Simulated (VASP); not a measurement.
Wanted: the native input for a VASP 6.6.1 run.

```
Task                   : single point
Functional             : PBE
Potentials or basis    : VASP PAW PBE potentials, release 64 (Cs_sv, Br)
Cutoff                 : 500 eV
k mesh                 : 4 × 4 × 4
Occupations            : tetrahedron
Spin                   : no spin polarisation
Dipole correction      : no
Further INCAR settings : ALGO = Normal; EDIFF = 1e-06; NBANDS = 15
```

The structure of CsBr lies in POSCAR:

```
CsBr
1.0
    0.0000000000      3.6395080000      3.6395080000
    3.6395080000      0.0000000000      3.6395080000
    3.6395080000      3.6395080000      0.0000000000
Cs Br
1 1
Direct
    0.0000000000      0.0000000000      0.0000000000
    0.5000000000      0.5000000000      0.5000000000
```

These files were run (other wordings do the same):

INCAR

```
SYSTEM = CsBr
  ALGO = Normal
  EDIFF = 1E-6
  ENCUT = 500
  GGA = PE
  GGA_COMPAT = .FALSE.
  ISIF = 2
  ISMEAR = -4
  LASPH = .TRUE.
  LCHARG = .FALSE.
  LREAL = .FALSE.
  LWAVE = .FALSE.
  NBANDS = 15
  NELM = 120
  PREC = Accurate
  SIGMA = 0.1
```

KPOINTS

```
k-points
0
G
  4 4 4
  0 0 0
```

Potentials or basis: VASP PAW PBE potentials, release 64 (Cs_sv, Br).

Launch:

```sh
$ cat potpaw_PBE.64/Cs_sv/POTCAR potpaw_PBE.64/Br/POTCAR > POTCAR
$ mpirun -np 1 vasp_std > vasp.out
```

It gave:

```
Pressure               : 0.6 GPa
Band gap on the k mesh : 4.37 eV, direct
```

Caveat: spin-orbit coupling is left out, which moves the levels of the heavy elements.

Wall time 33 s on 1 thread of Intel Xeon 8259CL, on a shared host, peak memory 0.23 GiB.
